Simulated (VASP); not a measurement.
# TiHg (P4/mmm) in VASP: notebook, part 2 of 3

VASP 6.6.1. Earlier steps stand in the parts before.

### 3 Single point, LDA (17.93 Å³/atom)

This run uses another cell than the first one, of 17.93 Å³/atom.

Input file INCAR:

```
SYSTEM = TiHg
ALGO = Normal ; EDIFF = 1E-6
ENCUT = 520 ; ISIF = 2
ISMEAR = -1 ; LASPH = .TRUE.
LCHARG = .FALSE. ; LREAL = .FALSE.
LWAVE = .FALSE. ; NBANDS = 19
NELM = 100 ; PREC = Accurate
SIGMA = 0.08
```

Input file KPOINTS:

```
k-points
0
G
  14 14 10
  0 0 0
```

Input file POSCAR:

```
TiHg
1.0
    2.9888047606      0.0000000000      0.0000000000
    0.0000000000      2.9888047606      0.0000000000
    0.0000000000      0.0000000000      4.0138783774
Ti Hg
1 1
Direct
    0.5000000000      0.5000000000      0.5000000000
    0.0000000000      0.0000000000      0.0000000000
```

Potentials or basis: VASP PAW LDA potentials, release 64 (Ti_sv, Hg).

Launch:

```console
$ cat potpaw_LDA.64/Ti_sv/POTCAR potpaw_LDA.64/Hg/POTCAR > POTCAR
$ mpirun -np 1 vasp_std > vasp.out
```

OUTCAR:

```text
SYSTEM = TiHg
   EDIFF = 1E-6
   ENCUT = 520
   ISIF = 2
   ISMEAR = -1
   LASPH = .TRUE.
   LREAL = .FALSE.
   NELM = 100
   PREC = Accurate

 ion  position               nearest neighbor table
   1  0.500  0.500  0.500-   2 2.91   2 2.91   2 2.91   2 2.91   2 2.91   2 2.91   2 2.91   2 2.91

   2  0.000  0.000  0.000-   1 2.91   1 2.91   1 2.91   1 2.91   1 2.91   1 2.91   1 2.91   1 2.91

  LATTYP: Found a simple tetragonal cell.
 ALAT       =     2.9888047606
 C/A-ratio  =     1.3429710867

  Lattice vectors:

 A1 = (   2.9888047606,   0.0000000000,   0.0000000000)
 A2 = (   0.0000000000,   2.9888047606,   0.0000000000)
 A3 = (   0.0000000000,   0.0000000000,   4.0138783774)

Analysis of symmetry for initial positions (statically):
=====================================================================
 Subroutine PRICEL returns:
 Original cell was already a primitive cell.

 Routine SETGRP: Setting up the symmetry group for a
 simple tetragonal supercell.

 Subroutine GETGRP returns: Found 16 space group operations
 (whereof 16 operations were pure point group operations)
 out of a pool of 16 trial point group operations.

The static configuration has the point symmetry D_4h.

[... 158 lines left out ...]
  energy without entropy =       -9.79974472  energy(sigma->0) =       -9.82749254

 E-fermi :   6.4379     XC(G=0): -12.1789

 val. band max:        6.4355583700   @ k =   0.3571   0.0000   0.5000
 cond. band min:       6.4392339016   @ k =   0.4286   0.4286   0.1000
 fundamental gap:      0.0036755316
 Fermi energy:         6.4378836916

 k-point     1 :       0.0000    0.0000    0.0000
  band No.  band energies     occupation
      1     -49.9003      2.00000
      2     -26.6786      2.00000
      3     -26.3266      2.00000
      4     -26.3266      2.00000
      5      -3.0957      2.00000
      6      -2.2560      2.00000
[... 505 lines left out ...]
      6      -1.4005      2.00000
[... 11 lines left out ...]
     18      13.7951      0.00000
     19      15.6527      0.00000

 [... further k-points ...]

------------------------ aborting loop because EDIFF is reached ----------------------------------------

  FORCE on cell =-STRESS in cart. coord.  units (eV):
  Direction    XX          YY          ZZ          XY          YZ          ZX
  --------------------------------------------------------------------------------------
  -------------------------------------------------------------------------------------
  Total       -0.8427658     -0.8427658     -0.6695312      0.0000000     -0.0000000      0.0000000
  in kB      -37.6580791    -37.6580791    -29.9172819      0.0000000     -0.0000000      0.0000000
  external PRESSURE =     -35.0778133 kB  Pullay stress =       0.0000000 kB

 VOLUME and BASIS-vectors are now :
 -----------------------------------------------------------------------------
  energy-cutoff  :      520.00
  volume of cell :       35.86
      direct lattice vectors                 reciprocal lattice vectors
     2.988804761  0.000000000  0.000000000     0.334581908  0.000000000  0.000000000
     0.000000000  2.988804761  0.000000000     0.000000000  0.334581908  0.000000000
     0.000000000  0.000000000  4.013878377     0.000000000  0.000000000  0.249135601

 POSITION                                       TOTAL-FORCE (eV/Angst)
 -----------------------------------------------------------------------------------
      1.49440      1.49440      2.00694         0.000000      0.000000      0.000000
      0.00000      0.00000      0.00000         0.000000      0.000000      0.000000
 -----------------------------------------------------------------------------------
    total drift:                                0.000000      0.000000     -0.000000

  FREE ENERGIE OF THE ION-ELECTRON SYSTEM (eV)
  ---------------------------------------------------
  free  energy   TOTEN  =        -9.8552403565 eV

  energy  without entropy=       -9.7997447237  energy(sigma->0) =       -9.82749254
```

stdout:

```text
POSCAR found type information on POSCAR TiHg
 POSCAR found :  2 types and       2 ions
 scaLAPACK will be used
 LDA part: xc-table for (Slater(with rela. corr.)+CA(PZ))
 , standard interpolation
 POSCAR, INCAR and KPOINTS ok, starting setup
 FFT: planning ... GRIDC
 FFT: planning ... GRID_SOFT
 FFT: planning ... GRID
 WAVECAR not read
 entering main loop
```

Wall time 48 s (1 thread of Intel Xeon Platinum 8488C (Sapphire Rapids), shared host); peak memory 0.25 GiB.

Results:

| Quantity | Value |
| --- | --- |
| Free energy | -9.8552 eV |
| Pressure | -3.5 GPa |
| Band gap on the k mesh | zero (bands 12 and 13 overlap by 1.15 eV) |

Stress tensor (GPa, compression positive):
```
-3.77  0.00  0.00
 0.00 -3.77  0.00
 0.00  0.00 -2.99
```

Caveat: the cell stands under tension; spin-orbit coupling is left out, which moves the levels of the heavy elements.

### 4 Single point, LDA (zz strain of -2 %)

Input file INCAR:

```
SYSTEM = TiHg
  PREC = Accurate
  ENCUT = 520
  EDIFF = 1E-6
  ISMEAR = -1
  SIGMA = 0.08
  LREAL = .False.
  LASPH = .True.
  NELM = 80
  ALGO = Normal
  ISIF = 2
  LWAVE = .False.
  LCHARG = .True.
  LELF = .True.
  LVHAR = .True.
  NBANDS = 19
```

Input file KPOINTS:

```
Automatic mesh
0
Gamma
  14 14 10
  0 0 0
```

Input file POSCAR:

```
TiHg
1.0
    3.0090000000      0.0000000000      0.0000000000
    0.0000000000      3.0090000000      0.0000000000
    0.0000000000      0.0000000000      3.9601800000
Ti Hg
1 1
Direct
    0.5000000000      0.5000000000      0.5000000000
    0.0000000000      0.0000000000      0.0000000000
```

Potentials or basis: VASP PAW LDA potentials, release 64 (Ti_sv, Hg).

Launch:

```console
$ cat potpaw_LDA.64/Ti_sv/POTCAR potpaw_LDA.64/Hg/POTCAR > POTCAR
$ mpirun -np 1 vasp_std > vasp.out
```

OUTCAR:

```text
SYSTEM = TiHg
   PREC = Accurate
   ENCUT = 520
   EDIFF = 1E-6
   ISMEAR = -1
   LREAL = .False.
   LASPH = .True.
   NELM = 80
   ISIF = 2

 ion  position               nearest neighbor table
   1  0.500  0.500  0.500-   2 2.91   2 2.91   2 2.91   2 2.91   2 2.91   2 2.91   2 2.91   2 2.91

   2  0.000  0.000  0.000-   1 2.91   1 2.91   1 2.91   1 2.91   1 2.91   1 2.91   1 2.91   1 2.91

  LATTYP: Found a simple tetragonal cell.
 ALAT       =     3.0090000000
 C/A-ratio  =     1.3161116650

  Lattice vectors:

 A1 = (   3.0090000000,   0.0000000000,   0.0000000000)
 A2 = (   0.0000000000,   3.0090000000,   0.0000000000)
 A3 = (   0.0000000000,   0.0000000000,   3.9601800000)

Analysis of symmetry for initial positions (statically):
=====================================================================
 Subroutine PRICEL returns:
 Original cell was already a primitive cell.

 Routine SETGRP: Setting up the symmetry group for a
 simple tetragonal supercell.

 Subroutine GETGRP returns: Found 16 space group operations
 (whereof 16 operations were pure point group operations)
 out of a pool of 16 trial point group operations.

The static configuration has the point symmetry D_4h.

Analysis of symmetry for dynamics (positions and initial velocities):
=====================================================================
 Subroutine PRICEL returns:
 Original cell was already a primitive cell.

 Routine SETGRP: Setting up the symmetry group for a
 simple tetragonal supercell.

 Subroutine GETGRP returns: Found 16 space group operations
 (whereof 16 operations were pure point group operations)
 out of a pool of 16 trial point group operations.

The dynamic configuration has the point symmetry D_4h.

 Subroutine INISYM returns: Found 16 space group operations
 (whereof 16 operations are pure point group operations),
 and found     1 'primitive' translations

----------------------------------------------------------------------------------------

                                     Primitive cell
[... 109 lines left out ...]
   IMIX   =      4    mixing-type and parameters
     AMIX     =   0.40;   BMIX     =  1.00
     AMIX_MAG =   1.60;   BMIX_MAG =  1.00
  volume/ion in A,a.u.               =      17.93       120.98
  Fermi-wavevector in a.u.,A,eV,Ry     =   1.432052  2.706186 27.902463  2.050773
  Thomas-Fermi vector in A             =   2.551722
   LORBIT       =      0    0 simple, 1 ext, 2 COOP (PROOUT), +10 PAW based schemes
   GGA     = CA    functional components
   LHFCALC =     F    Hartree Fock is set to
   AEXX    =    0.0000 exact exchange contribution
   IVDW    =     0    specifies the selected vdW correction
   LEPSILON=     F    determine dielectric tensor
   LRPA    =     F    only Hartree local field effects (RPA)
 non-spin polarized calculation
  energy-cutoff  :      520.00
  volume of cell :       35.86
 maximum number of plane-waves:       983
 NGX is ok and might be reduce to    24

 number of electron      23.9999996 magnetization

 Free energy of the ion-electron system (eV)
  ---------------------------------------------------
  ext. energy  EPLUGINS =         0.00000000
  ---------------------------------------------------
  free energy    TOTEN  =        -9.85146672 eV

  energy without entropy =       -9.79408490  energy(sigma->0) =       -9.82277581

 E-fermi :   6.4389     XC(G=0): -12.1794

 val. band max:        6.4334924079   @ k =   0.5000   0.1429   0.1000
 cond. band min:       6.4400256108   @ k =   0.4286   0.1429   0.1000
 fundamental gap:      0.0065332029
 Fermi energy:         6.4388845613

 k-point     1 :       0.0000    0.0000    0.0000
  band No.  band energies     occupation
      1     -49.9079      2.00000
      2     -26.6789      2.00000
      3     -26.3473      2.00000
      4     -26.3473      2.00000
      5      -3.0617      2.00000
      6      -2.2155      2.00000
[... 505 lines left out ...]
      6      -1.3795      2.00000
[... 11 lines left out ...]
     18      13.9339      0.00000
     19      15.7352      0.00000

 [... further k-points ...]

------------------------ aborting loop because EDIFF is reached ----------------------------------------

  FORCE on cell =-STRESS in cart. coord.  units (eV):
  Direction    XX          YY          ZZ          XY          YZ          ZX
  --------------------------------------------------------------------------------------
  -------------------------------------------------------------------------------------
  Total       -0.8837325     -0.8837325     -0.5101376      0.0000000      0.0000000      0.0000000
  in kB      -39.4886336    -39.4886336    -22.7949495      0.0000000      0.0000000      0.0000000
  external PRESSURE =     -33.9240722 kB  Pullay stress =       0.0000000 kB

 VOLUME and BASIS-vectors are now :
 -----------------------------------------------------------------------------
  energy-cutoff  :      520.00
  volume of cell :       35.86
      direct lattice vectors                 reciprocal lattice vectors
     3.009000000  0.000000000  0.000000000     0.332336324  0.000000000  0.000000000
     0.000000000  3.009000000  0.000000000     0.000000000  0.332336324  0.000000000
     0.000000000  0.000000000  3.960180000     0.000000000  0.000000000  0.252513775

 POSITION                                       TOTAL-FORCE (eV/Angst)
 -----------------------------------------------------------------------------------
      1.50450      1.50450      1.98009         0.000000      0.000000      0.000000
      0.00000      0.00000      0.00000         0.000000      0.000000      0.000000
 -----------------------------------------------------------------------------------
    total drift:                                0.000000      0.000000     -0.000000

  FREE ENERGIE OF THE ION-ELECTRON SYSTEM (eV)
  ---------------------------------------------------
  free  energy   TOTEN  =        -9.8514667157 eV

  energy  without entropy=       -9.7940848988  energy(sigma->0) =       -9.82277581
```

stdout:

```text
POSCAR found type information on POSCAR TiHg
 POSCAR found :  2 types and       2 ions
 scaLAPACK will be used
 LDA part: xc-table for (Slater(with rela. corr.)+CA(PZ))
 , standard interpolation
 POSCAR, INCAR and KPOINTS ok, starting setup
 FFT: planning ... GRIDC
 FFT: planning ... GRID_SOFT
 FFT: planning ... GRID
 WAVECAR not read
 entering main loop
```

Wall time 50 s (1 thread of Intel Xeon Platinum 8488C (Sapphire Rapids), shared host); peak memory 0.25 GiB.

What came out:

```
Free energy            : -9.8515 eV
Pressure               : -3.4 GPa
Band gap on the k mesh : zero (bands 12 and 13 overlap by 1.10 eV)
```

Caveat: the cell differs from its parent crystal (zz strain of -2 %); the cell stands under tension; spin-orbit coupling is left out, which moves the levels of the heavy elements.

### 5 Single point, LDA (equal xx and yy strain of -1 %)

Input file INCAR:

```
PREC     = Accurate       # precision mode
ENCUT    = 520            # plane-wave cutoff, eV
EDIFF    = 1E-6           # SCF threshold, eV
ISMEAR   = -1             # smearing method
SIGMA    = 0.08           # smearing width, eV
LREAL    = False          # projectors in reciprocal space
LASPH    = True           # aspherical terms in the spheres
NELM     = 60             # most SCF steps
ALGO     = Normal         # electronic algorithm
ISIF     = 2              # what is computed and relaxed
LWAVE    = False          # write WAVECAR
LCHARG   = True           # write CHGCAR
GGA      = CA             # functional
LELF     = True           # ELF
LVHAR    = True         
NBANDS   = 19             # bands
```

Input file KPOINTS:

```
regular mesh
0
Gamma
  14 14 10
```

Input file POSCAR:

```
TiHg
1.0
    2.9789100000      0.0000000000      0.0000000000
    0.0000000000      2.9789100000      0.0000000000
    0.0000000000      0.0000000000      4.0410000000
Ti Hg
1 1
Direct
    0.5000000000      0.5000000000      0.5000000000
    0.0000000000      0.0000000000      0.0000000000
```

Launch:

```console
$ cat potpaw_LDA.64/Ti_sv/POTCAR potpaw_LDA.64/Hg/POTCAR > POTCAR
$ mpirun -np 1 vasp_std > vasp.out
```

Run time: 49 s. Hardware: 1 thread of Intel Xeon Platinum 8488C (Sapphire Rapids), shared host; peak memory 0.25 GiB.

Results (log left out):

| Item | Value |
| --- | --- |
| Free energy | -9.8559 eV |
| Pressure | -3.6 GPa |
| Band gap on the k mesh | zero (bands 12 and 13 overlap by 1.17 eV) |

Stress tensor (GPa, compression positive):
```
-3.65  0.00  0.00
 0.00 -3.65  0.00
 0.00  0.00 -3.41
```

Levels at points of the mesh, in eV from the Fermi level:
```tsv
k point	band 10	band 11	band 12	band 13	band 14	band 15
(0.00, 0.00, 0.00)	-6.55	-0.49	-0.34	1.16	2.00	2.00
(0.50, 0.00, 0.00)	-3.82	-3.43	-1.13	-0.45	1.18	1.79
(0.50, 0.50, 0.00)	-2.11	0.34	0.34	1.21	1.21	1.44
(0.00, 0.00, 0.50)	-6.52	-4.71	-0.77	0.68	1.24	1.24
(0.50, 0.00, 0.50)	-3.60	-1.76	-0.72	-0.28	1.65	1.99
(0.50, 0.50, 0.50)	-2.14	-1.74	-1.74	1.39	1.61	3.31
```

Caveat: the cell differs from its parent crystal (equal xx and yy strain of -1 %); the cell stands under tension; spin-orbit coupling is left out, which moves the levels of the heavy elements.

[end of part 2 of 3]
